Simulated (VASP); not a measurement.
**Al: single point with PBE**

The system is Al, a slab with vacuum.

```xyz
8
Lattice="4.2272 0.0000 0.0000 0.0000 4.2272 0.0000 0.0000 0.0000 29.5052" Properties=species:S:1:pos:R:3 pbc="T T T"
Al    0.0000    0.0000   17.6565
Al    2.1136    2.1136   16.5919
Al    2.1136    0.0000   19.4785
Al    0.0000    2.1136   19.4785
Al    0.0000    0.0000   21.4886
Al    2.1136    2.1136   21.4321
Al    2.1136    0.0000   23.4491
Al    0.0000    2.1136   23.4491
```

| Property | Result |
| --- | --- |
| Program | VASP 6.6.1 |
| Task | single point |
| Functional | PBE |
| Potentials or basis | VASP PAW PBE potentials, release 64 (Al) |
| Cutoff | 400 eV |
| k mesh | 8 × 8 × 1 |
| Occupations | methfessel-paxton, width 0.1 eV |
| Spin | no spin polarisation |
| Dipole correction | yes |
| Further INCAR settings | ALGO = Normal; EDIFF = 1e-06; NBANDS = 22; NELMDL = -8 |

```
Largest force          : 0.927 eV/Å
Band gap on the k mesh : zero (bands 12 and 13 overlap by 1.13 eV)
```

Forces in eV/Å, atoms in the order of the input:
```
Al   0.000  0.000 -0.584
Al   0.000  0.000  0.927
Al   0.000  0.000 -0.146
Al   0.000  0.000 -0.146
Al   0.000  0.000 -0.068
Al   0.000  0.000 -0.035
Al   0.000  0.000  0.026
Al   0.000  0.000  0.026
```

Levels at points of the mesh, in eV from the Fermi level:
| k point | band 10 | band 11 | band 12 | band 13 | band 14 | band 15 |
| --- | --- | --- | --- | --- | --- | --- |
| (0.00, 0.00, 0.00) | -0.91 | -0.91 | 0.14 | 0.39 | 0.83 | 0.97 |
| (0.50, 0.00, 0.00) | -0.48 | -0.18 | 0.18 | 0.61 | 0.66 | 0.72 |
| (0.50, 0.50, 0.00) | -2.47 | -2.36 | -2.36 | -0.03 | -0.03 | -0.02 |

Wall time 120 s on 1 thread of Intel(R) Xeon(R) Processor (Emerald Rapids) (shared host), peak memory 0.41 GiB.
